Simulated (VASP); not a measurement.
Input of a VASP 6.6.1 run:

The input INCAR:

```
SYSTEM = Sn2AsSe
  PREC = Accurate
  ENCUT = 520
  EDIFF = 1E-6
  ISMEAR = 0
  SIGMA = 0.1
  LREAL = .FALSE.
  LASPH = .TRUE.
  NELM = 100
  ALGO = Normal
  ISIF = 2
  LWAVE = .FALSE.
  LCHARG = .TRUE.
  GGA = PE
  LELF = .TRUE.
  LVHAR = .TRUE.
  NBANDS = 28
```

KPOINTS

```
regular mesh
0
G
  10 10 14
  0 0 0
```

The input POSCAR:

```
Sn2AsSe
1.0
    5.2004441535      0.0000000000      0.0000000000
    0.0000000000      5.2004441535      0.0000000000
    0.0000000000      0.0000000000      3.5358542727
Sn As Se
2 1 1
Direct
    0.0000000000      0.5000000000      0.5000000000
    0.5000000000      0.0000000000      0.5000000000
    0.0000000000      0.0000000000      0.0000000000
    0.5000000000      0.5000000000      0.0000000000
```

Potentials or basis: VASP PAW PBE potentials, release 64 (Sn_d, As, Se).

Run with:

```bash
$ cat potpaw_PBE.64/Sn_d/POTCAR potpaw_PBE.64/As/POTCAR potpaw_PBE.64/Se/POTCAR > POTCAR
$ mpirun -np 1 vasp_std > vasp.out
```

Q: What does it give for the pressure?

A: 0.0 GPa.

Q: What does it give for the band gap on the k mesh?

A: Zero (an odd number of electrons rules out a gap without spin polarisation).

Caveat: spin-orbit coupling is left out, which moves the levels of the heavy elements; an odd number of electrons without spin polarisation forces a metal; a magnetic or distorted state may lie lower.

The PBE single point behind this (4 atoms in its input) took 4.7 min of wall time on one MPI rank of Intel Xeon Platinum 8488C (Sapphire Rapids). The host was shared, so the time is rough.
